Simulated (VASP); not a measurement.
Write the native input for VASP 6.6.1 that does the following.

```yaml
Task: single point
Functional: PBE
Potentials_or_basis: VASP PAW PBE potentials, release 64 (V_sv, N)
Cutoff: 600 eV
k_mesh: 6 × 6 × 6
Occupations: tetrahedron
Spin: collinear spin, ferromagnetic start
Starting_moments: "[0.3, 0.0] μB"
Dipole_correction: no
Further_INCAR_settings: ALGO = Normal; EDIFF = 1e-06; NBANDS = 20
```

The structure of VN lies in POSCAR:

```
VN
1.0
    0.0000000000      2.0624650000      2.0624650000
    2.0624650000      0.0000000000      2.0624650000
    2.0624650000      2.0624650000      0.0000000000
V N
1 1
Direct
    0.0000000000      0.0000000000      0.0000000000
    0.5000000000      0.5000000000      0.5000000000
```

One way to write it, as run:

INCAR

```
SYSTEM = VN
PREC = Accurate ; ENCUT = 600
EDIFF = 1E-6 ; ISMEAR = -5
SIGMA = 0.1 ; LREAL = .FALSE.
LASPH = .TRUE. ; NELM = 200
ALGO = Normal ; ISIF = 2
LWAVE = .FALSE. ; LCHARG = .TRUE.
ISPIN = 2 ; MAGMOM = 0.3 0
LORBIT = 11 ; LMAXMIX = 4
GGA = PE ; LELF = .TRUE.
LVHAR = .TRUE. ; NBANDS = 20
GGA_COMPAT = .FALSE.
```

KPOINTS

```
regular mesh
0
G
  6 6 6
  0 0 0
```

Potentials or basis: VASP PAW PBE potentials, release 64 (V_sv, N).

The run is started by

```sh
$ cat potpaw_PBE.64/V_sv/POTCAR potpaw_PBE.64/N/POTCAR > POTCAR
$ mpirun -np 1 vasp_std > vasp.out
```

It gave:

* Pressure: -1.1 GPa
* Band gap on the k mesh: zero (filled and empty bands overlap)
* Net moment: 0.01 μB per cell
* Valence electrons inside the program's atomic spheres: V 11.66; N 3.75

Caveat: the k points lie up to 0.44 Å⁻¹ apart, too coarse for converged energies and pressures of a metal; tetrahedron occupations give inexact forces and stress in metals.

Run time: 22 s on 1 thread of Intel Xeon 8259CL, on a shared host, peak memory 0.15 GiB.
